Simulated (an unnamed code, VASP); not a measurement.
**Two plane-wave programs on Mg2CdO3**

```
Mg Cd O
1.0
     3.11810    0.00000    0.00000
    -1.55905    2.70035    0.00000
     0.00000    0.00000    7.78630
Mg Cd O
2 1 3
Cartesian
  1.5590 0.9001 6.5696
  0.0000 1.8002 1.2167
  0.0000 0.0000 3.8931
  0.0000 1.8002 5.4112
  1.5590 0.9001 2.3751
  0.0000 0.0000 0.0000
```

Alike in both runs: task single point; functional PBE; k mesh 12 × 12 × 4; occupations gaussian, width 0.02 eV; no spin polarisation.

```csv
,VASP,unnamed code
version,VASP 6.6.1,unnamed code
potentials or method,"VASP PAW PBE potentials, release 64 (Mg, Cd, O)","scalar-relativistic, plane waves, PAW"
plane-wave cutoff (eV),520,420
valence electrons in the cell,34,58
```

```csv
,VASP,unnamed code,unnamed code less VASP
gap on the k mesh at the Fermi level (eV),1.93,1.95,+0.018
least direct gap on the mesh (eV),2.07,2.09,+0.017
pressure (GPa),0.2,0.0,-0.17
"traceless stress, the component that is largest in VASP (GPa)",0.15,0.01,-0.141
rms of the force components (eV/Å),0.039,0.001,-0.0380
```

Atom by atom the forces differ by 0.038 eV/Å (rms over components). With one functional, cell and mesh, what is left measures potentials, basis and numerics. VASP's potentials hold 34 valence electrons a cell and the unnamed code's 58, so a difference there can come from the potentials and not from the codes.

Run times:

|  | VASP | unnamed code |
| --- | --- | --- |
| wall time | not given | 112 s |
| run on | 1 core | 1 thread |
| processor | Intel Xeon Platinum 8488C (Sapphire Rapids) | Arm Neoverse N1 |
| launch command | `mpirun -np 1 vasp_std > vasp.out` | `dft run input.yaml --threads 1 --pin off --max-ram 2560MiB --backend cpu --events-out ev --progress --plain --runs-dir out` |

Each time is that of a single run on a shared host, so it is rough. A run may also have computed things that aren't shown. The unnamed code was a development build.
